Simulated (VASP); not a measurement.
# HfTe2 in VASP: settings compared

HfTe2 is run at these levels: PBE+D3(BJ), PBE; tasks: single point.

Everything below comes from runs of VASP 6.6.1. Logs are shortened: lines on timing, memory, paths and dates and some standing lists are left out, and cuts for length are marked.

## 1. The cell of the first run

The cell holds a slab with vacuum, 9 atoms: a = 3.893 Å, b = 3.893 Å, c = 58.886 Å, α = 90.00°, β = 90.00°, γ = 120.00°.

## 2. Single point, PBE+D3(BJ)

The input, INCAR:

```
PREC = Accurate
ENCUT = 400
EDIFF = 1E-6
ISMEAR = 0
SIGMA = 0.05
LREAL = False
LASPH = True
NELM = 120
ALGO = Normal
ISIF = 2
LWAVE = False
LCHARG = True
LDIPOL = True
IDIPOL = 3
DIPOL = 0.5 0.5 0.468
GGA = PE
IVDW = 12
LELF = True
LVHAR = True
LVACPOTAV = True
NBANDS = 43
GGA_COMPAT = False
NELMDL = -8
```

The input, KPOINTS:

```
regular mesh
0
Gamma
  12 12 1
```

The input, POSCAR:

```
HfTe2
1.0
    3.8926600589      0.0000000000      0.0000000000
   -1.9463300295      3.3711424993      0.0000000000
    0.0000000000      0.0000000000     58.8858823129
Te Hf
6 3
Direct
    0.6666666667      0.3333333333      0.3249554702
    0.3333333333      0.6666666667      0.3859918423
    0.6666666667      0.3333333333      0.4373239386
    0.3333333333      0.6666666667      0.4981444649
    0.6666666667      0.3333333333      0.5494765613
    0.3333333333      0.6666666667      0.6105129333
    0.0000000000      0.0000000000      0.3555888666
    0.0000000000      0.0000000000      0.4677342018
    0.0000000000      0.0000000000      0.5798795370
```

Potentials or basis: VASP PAW PBE potentials, release 64 (Te, Hf_pv).

The run is started by

```bash
$ cat potpaw_PBE.64/Te/POTCAR potpaw_PBE.64/Hf_pv/POTCAR > POTCAR
$ mpirun -np 1 vasp_std > vasp.out
```

OUTCAR:

```text
PREC = Accurate
   ENCUT = 400
   EDIFF = 1E-6
   ISMEAR = 0
   LREAL = False
   LASPH = True
   NELM = 120
   ISIF = 2
   GGA = PE
   IVDW = 12
   NELMDL = -8
 IVDW          = 12

 ion  position               nearest neighbor table
   1  0.667  0.333  0.325-   7 2.88   7 2.88   7 2.88
   2  0.333  0.667  0.386-   7 2.87   7 2.87   7 2.87
   3  0.667  0.333  0.437-   8 2.87   8 2.87   8 2.87
   4  0.333  0.667  0.498-   8 2.87   8 2.87   8 2.87
   5  0.667  0.333  0.549-   9 2.87   9 2.87   9 2.87
   6  0.333  0.667  0.611-   9 2.88   9 2.88   9 2.88
   7  0.000  0.000  0.356-   2 2.87   2 2.87   2 2.87   1 2.88   1 2.88   1 2.88
   8  0.000  0.000  0.468-   4 2.87   4 2.87   4 2.87   3 2.87   3 2.87   3 2.87
   9  0.000  0.000  0.580-   5 2.87   5 2.87   5 2.87   6 2.88   6 2.88   6 2.88

  LATTYP: Found a hexagonal cell.
 ALAT       =     3.8926600589
 C/A-ratio  =    15.1274145242

  Lattice vectors:

 A1 = (   3.8926600589,   0.0000000000,   0.0000000000)
 A2 = (  -1.9463300295,   3.3711424993,   0.0000000000)
 A3 = (   0.0000000000,   0.0000000000,  58.8858823129)

Analysis of symmetry for initial positions (statically):
=====================================================================
 Subroutine PRICEL returns:
 Original cell was already a primitive cell.

 Routine SETGRP: Setting up the symmetry group for a
 hexagonal supercell.

 Subroutine GETGRP returns: Found 12 space group operations
 (whereof  6 operations were pure point group operations)
 out of a pool of 24 trial point group operations.

The static configuration has the point symmetry C_3v.
 The point group associated with its full space group is D_3d.

Analysis of symmetry for dynamics (positions and initial velocities):
=====================================================================
 Subroutine PRICEL returns:
 Original cell was already a primitive cell.

 Routine SETGRP: Setting up the symmetry group for a
 hexagonal supercell.

 Subroutine GETGRP returns: Found 12 space group operations
 (whereof  6 operations were pure point group operations)
 out of a pool of 24 trial point group operations.

The dynamic configuration has the point symmetry C_3v.
 The point group associated with its full space group is D_3d.

 Subroutine INISYM returns: Found 12 space group operations
 (whereof  6 operations are pure point group operations),
 and found     1 'primitive' translations

----------------------------------------------------------------------------------------

                                     Primitive cell

  volume of cell :     772.7425

  direct lattice vectors                    reciprocal lattice vectors
     3.892660059  0.000000000  0.000000000     0.256893740  0.148317670  0.000000000
    -1.946330029  3.371142499  0.000000000     0.000000000  0.296635340  0.000000000
     0.000000000  0.000000000 58.885882313     0.000000000  0.000000000  0.016981999

  length of vectors
     3.892660059  3.892660059 58.885882313     0.296635340  0.296635340  0.016981999

  position of ions in fractional coordinates (direct lattice)
     0.666666667  0.333333333  0.324955470
     0.333333333  0.666666667  0.385991842
     0.666666667  0.333333333  0.437323939
     0.333333333  0.666666667  0.498144465
     0.666666667  0.333333333  0.549476561
     0.333333333  0.666666667  0.610512933
     0.000000000  0.000000000  0.355588867
     0.000000000  0.000000000  0.467734202
     0.000000000  0.000000000  0.579879537

  ion indices of the primitive-cell ions
   primitive index   ion index
                 1           1
                 2           2
                 3           3
                 4           4
                 5           5
                 6           6
                 7           7
                 8           8
                 9           9

----------------------------------------------------------------------------------------

 KPOINTS: regular mesh

Automatic generation of k-mesh.
 Grid dimensions read from file:
 generate k-points for:   12   12    1

 Generating k-lattice:

  Cartesian coordinates                     Fractional coordinates (reciprocal lattice)
     0.021407812  0.012359806  0.000000000     0.083333333 -0.000000000  0.000000000
     0.000000000  0.024719612  0.000000000     0.000000000  0.083333333  0.000000000
     0.000000000  0.000000000  0.016981999     0.000000000  0.000000000  1.000000000

  Length of vectors
     0.024719612  0.024719612  0.016981999

  Shift w.r.t. Gamma in fractional coordinates (k-lattice)
     0.000000000  0.000000000  0.000000000

 Subroutine IBZKPT returns following result:
 ===========================================

 Found     19 irreducible k-points:

 Following reciprocal coordinates:
            Coordinates               Weight
  0.000000  0.000000  0.000000      1.000000
  0.083333  0.000000  0.000000      6.000000
  0.166667  0.000000  0.000000      6.000000
  0.250000  0.000000  0.000000      6.000000
  0.333333 -0.000000  0.000000      6.000000
  0.416667  0.000000  0.000000      6.000000
[... 11 lines left out ...]
  0.333333  0.250000  0.000000     12.000000
  0.333333  0.333333  0.000000      2.000000
   k-points           NKPTS =     19   k-points in BZ     NKDIM =     19   number of bands    NBANDS=     43
   number of dos      NEDOS =    301   number of ions     NIONS =      9
   total plane-waves  NPLWV = 301056
   dimension x,y,z NGX =    28 NGY =   28 NGZ =  384
   dimension x,y,z NGXF=    56 NGYF=   56 NGZF=  768
   ions per type =               6   3
   NGX,Y,Z   is equivalent  to a cutoff of  11.96, 11.96, 10.84 a.u.
   NGXF,Y,Z  is equivalent  to a cutoff of  23.92, 23.92, 21.68 a.u.
 SYSTEM =  unknown system
   PREC   = accura    normal or accurate (medium, high low for compatibility)
   ISTART =      0    job   : 0-new  1-cont  2-samecut
   ICHARG =      2    charge: 1-file 2-atom 10-const
   ISPIN  =      1    spin polarized calculation?
   LNONCOLLINEAR =      F non collinear calculations
   LSORBIT =      F    spin-orbit coupling
   LASPH  =      T    aspherical Exc in radial PAW
   ENCUT  =  400.0 eV  29.40 Ry    5.42 a.u.   6.35  6.35 96.03*2*pi/ulx,y,z
   NELM   =    120;   NELMIN=  2; NELMDL= -8     # of ELM steps
   EDIFF  = 0.1E-05   stopping-criterion for ELM
   LREAL  =      F    real-space projection
   EDIFFG = 0.1E-04   stopping-criterion for IOM
   NSW    =      0    number of steps for IOM
   IBRION =     -1    ionic relax: 0-MD 1-quasi-New 2-CG
   NFREE  =      0    steps in history (QN), initial steepest desc. (CG)
   ISIF   =      2    stress and relaxation
   ISYM   =      2    0-nonsym 1-usesym 2-fastsym
   POTIM  = 0.5000    time-step for ionic-motion
   TEBEG  =    0.0;   TEEND  =   0.0 temperature during run
   PSTRESS=    0.0 pullay stress
   NELECT =      66.0000    total number of electrons
   NUPDOWN=      -1.0000    fix difference up-down
   EMIN   =  10.00;   EMAX   =-10.00  energy-range for DOS
   EFERMI =   0.00;   METHOD = LEGACY
   ISMEAR =     0;   SIGMA  =   0.05  broadening in eV -4-tet -1-fermi 0-gaus
   EFERMI_NEDOS =   21; number of points for ismear=-14 and -15
   IALGO  =     38    algorithm
   IMIX   =      4    mixing-type and parameters
     AMIX     =   0.40;   BMIX     =  1.00
     AMIX_MAG =   1.60;   BMIX_MAG =  1.00
  volume/ion in A,a.u.               =      85.86       579.41
  Fermi-wavevector in a.u.,A,eV,Ry     =   0.720960  1.362417  7.072083  0.519783
  Thomas-Fermi vector in A             =   1.810546
   LORBIT       =      0    0 simple, 1 ext, 2 COOP (PROOUT), +10 PAW based schemes
   GGA     = PE    functional components
   LHFCALC =     F    Hartree Fock is set to
   AEXX    =    0.0000 exact exchange contribution
   IVDW    =    12    specifies the selected vdW correction
   LEPSILON=     F    determine dielectric tensor
   LRPA    =     F    only Hartree local field effects (RPA)
 non-spin polarized calculation
 Gauss-broadening in eV      SIGMA  =   0.05
  energy-cutoff  :      400.00
  volume of cell :      772.74
 maximum number of plane-waves:     14111
 NGX is ok and might be reduce to    28
   NGX = 13   NGY = 13   NGZ =193

 dipolmoment           0.000000      0.000000     -0.000040 electrons x Angstroem

 number of electron      65.9999999 magnetization

 dipolmoment           0.000000      0.000000      0.000002 electrons x Angstroem

 Free energy of the ion-electron system (eV)
  ---------------------------------------------------
  ext. energy  EPLUGINS =         0.00000000
  ---------------------------------------------------
  free energy    TOTEN  =       -55.90134543 eV

  energy without entropy =      -55.89785490  energy(sigma->0) =      -55.89960016

 E-fermi :  -1.1592     XC(G=0):  -3.5316

 val. band max:       -1.1625577822   @ k =   0.4167   0.0000   0.0000
 cond. band min:      -1.1421925953   @ k =   0.3333  -0.0000   0.0000
 fundamental gap:      0.0203651870
 Fermi energy:        -1.1591928598

 k-point     1 :       0.0000    0.0000    0.0000
  band No.  band energies     occupation
      1     -32.6167      2.00000
      2     -32.6167      2.00000
      3     -32.6166      2.00000
      4     -32.6166      2.00000
      5     -32.6109      2.00000
      6     -32.6109      2.00000
[... 35 lines left out ...]
     42       0.2468      0.00000
     43       2.7493      0.00000

 k-point     2 :       0.0833    0.0000    0.0000
  band No.  band energies     occupation
      1     -32.6222      2.00000
      2     -32.6222      2.00000
      3     -32.6179      2.00000
      4     -32.6179      2.00000
      5     -32.6097      2.00000
      6     -32.6097      2.00000
[... 774 lines left out ...]
 k-point    19 :       0.3333    0.3333    0.0000
  band No.  band energies     occupation
      1     -32.6738      2.00000
      2     -32.6738      2.00000
      3     -32.6734      2.00000
      4     -32.6734      2.00000
      5     -32.6584      2.00000
      6     -32.6584      2.00000
[... 35 lines left out ...]
     42       1.2472      0.00000
     43       2.5100      0.00000

------------------------ aborting loop because EDIFF is reached ----------------------------------------

 vacuum level on the upper side and lower side of the slab       (xc-potential included)        -0.172        -0.169

 Edisp (eV)   -3.61530

 E8    (eV) :    -1.7767

  FORCE on cell =-STRESS in cart. coord.  units (eV):
  Direction    XX          YY          ZZ          XY          YZ          ZX
  --------------------------------------------------------------------------------------
  -------------------------------------------------------------------------------------
  Total      -0.35166    -0.35166    -0.32935     0.00000     0.00000     0.00000
  in kB      -0.72912    -0.72912    -0.68286     0.00000     0.00000     0.00000
  external pressure =       -0.71 kB  Pullay stress =        0.00 kB

 VOLUME and BASIS-vectors are now :
 -----------------------------------------------------------------------------
  energy-cutoff  :      400.00
  volume of cell :      772.74
      direct lattice vectors                 reciprocal lattice vectors
     3.892660059  0.000000000  0.000000000     0.256893740  0.148317670  0.000000000
    -1.946330029  3.371142499  0.000000000     0.000000000  0.296635340  0.000000000
     0.000000000  0.000000000 58.885882313     0.000000000  0.000000000  0.016981999

 POSITION                                       TOTAL-FORCE (eV/Angst)
 -----------------------------------------------------------------------------------
      1.94633      1.12371     19.13529        -0.000000      0.000000      0.022896
     -0.00000      2.24743     22.72947         0.000000      0.000000     -0.020666
      1.94633      1.12371     25.75221         0.000000     -0.000000      0.020513
     -0.00000      2.24743     29.33368        -0.000000      0.000000     -0.020513
      1.94633      1.12371     32.35641        -0.000000     -0.000000      0.020666
     -0.00000      2.24743     35.95059         0.000000     -0.000000     -0.022896
      0.00000      0.00000     20.93916         0.000000     -0.000000      0.001334
      0.00000      0.00000     27.54294        -0.000000     -0.000000     -0.000000
      0.00000      0.00000     34.14672        -0.000000      0.000000     -0.001334
 -----------------------------------------------------------------------------------
    total drift:                                0.000000      0.000000      0.000011

  FREE ENERGIE OF THE ION-ELECTRON SYSTEM (eV)
  ---------------------------------------------------
  free  energy   TOTEN  =       -59.5166481823 eV

  energy  without entropy=      -59.5131576462  energy(sigma->0) =      -59.51490291

 vacuum level on the upper side and lower side of the slab         3.582         3.582
```

Run time: 35 min. Hardware: 1 thread of Intel Xeon 8259CL, shared host; peak memory 0.82 GiB.

What came out:

```yaml
Free_energy: -59.5166 eV
Largest_force: 0.023 eV/Å
Band_gap_on_the_k_mesh: zero (bands 33 and 34 overlap by 0.74 eV)
Dispersion_energy_per_atom: -0.402 eV
Work_function_of_the_upper_face: 4.74 eV
Work_function_of_the_lower_face: 4.74 eV
```

Forces on the atoms (eV/Å):
```
Te   0.000  0.000  0.023
Te   0.000  0.000 -0.021
Te   0.000  0.000  0.021
Te   0.000  0.000 -0.021
Te   0.000  0.000  0.021
Te   0.000  0.000 -0.023
Hf   0.000  0.000  0.001
Hf   0.000  0.000  0.000
Hf   0.000  0.000 -0.001
```

Levels at points of the mesh, in eV from the Fermi level:
```
           k point  band 29  band 30  band 31  band 32  band 33  band 34  band 35  band 36  band 37  band 38
(0.00, 0.00, 0.00)     0.31     0.46     0.46     0.55     0.55     0.79     0.99     0.99     1.00     1.00
(0.50, 0.00, 0.00)    -1.86    -1.33    -1.20    -0.97    -0.81    -0.18    -0.04     0.02     2.64     2.64
```

Caveat: spin-orbit coupling is left out, which moves the levels of the heavy elements.

## 3. Single point, PBE

This run uses another cell than the first one.

The input, INCAR:

```
PREC = Accurate ; ENCUT = 400
EDIFF = 1E-6 ; ISMEAR = 0
SIGMA = 0.05 ; LREAL = F
LASPH = T ; NELM = 120
ALGO = Normal ; ISIF = 2
LWAVE = F ; LCHARG = F
LDIPOL = T ; IDIPOL = 3
DIPOL = 0.5 0.5 0.467 ; GGA = PE
NBANDS = 43 ; GGA_COMPAT = F
NELMDL = -8
```

KPOINTS is that of step 2.

The input, POSCAR:

```
HfTe2
1.0
    3.9826218777     -0.0000000003      0.0000000000
   -1.9913109386      3.4490517199      0.0000000000
    0.0000000000      0.0000000000     57.4306063333
Te Hf
6 3
Direct
    0.6666666667      0.3333333333      0.3109383270
    0.3333333333      0.6666666667      0.3725126331
    0.6666666667      0.3333333333      0.4361148901
    0.3333333333      0.6666666667      0.4977183003
    0.6666666667      0.3333333333      0.5613205573
    0.3333333333      0.6666666667      0.6228948634
    0.0000000000      0.0000000000      0.3417568936
    0.0000000000      0.0000000000      0.4669165952
    0.0000000000      0.0000000000      0.5920762968
```

Potentials or basis: VASP PAW PBE potentials, release 64 (Te, Hf_pv).

The run is started by

```bash
$ cat potpaw_PBE.64/Te/POTCAR potpaw_PBE.64/Hf_pv/POTCAR > POTCAR
$ mpirun -np 1 vasp_std > vasp.out
```

Wall time 33 min (1 thread of Intel Xeon 8259CL, shared host); peak memory 0.85 GiB.

Results (log left out):

| Property | Result |
| --- | --- |
| Free energy | -56.0467 eV |
| Largest force | 0.027 eV/Å |
| Band gap on the k mesh | zero (bands 33 and 34 overlap by 0.39 eV) |

Forces on the atoms (eV/Å):
```
Te   0.000  0.000  0.027
Te   0.000  0.000 -0.027
Te   0.000  0.000  0.026
Te   0.000  0.000 -0.026
Te   0.000  0.000  0.027
Te   0.000  0.000 -0.027
Hf   0.000  0.000  0.001
Hf   0.000  0.000  0.000
Hf   0.000  0.000 -0.001
```

Levels at points of the mesh, in eV from the Fermi level:
| k point | band 29 | band 30 | band 31 | band 32 | band 33 | band 34 | band 35 | band 36 | band 37 | band 38 |
| --- | --- | --- | --- | --- | --- | --- | --- | --- | --- | --- |
| (0.00, 0.00, 0.00) | 0.26 | 0.30 | 0.30 | 0.34 | 0.34 | 0.89 | 0.90 | 0.90 | 0.90 | 0.90 |
| (0.50, 0.00, 0.00) | -1.81 | -1.52 | -1.15 | -1.08 | -1.02 | -0.05 | 0.02 | 0.08 | 2.36 | 2.36 |

Caveat: spin-orbit coupling is left out, which moves the levels of the heavy elements.
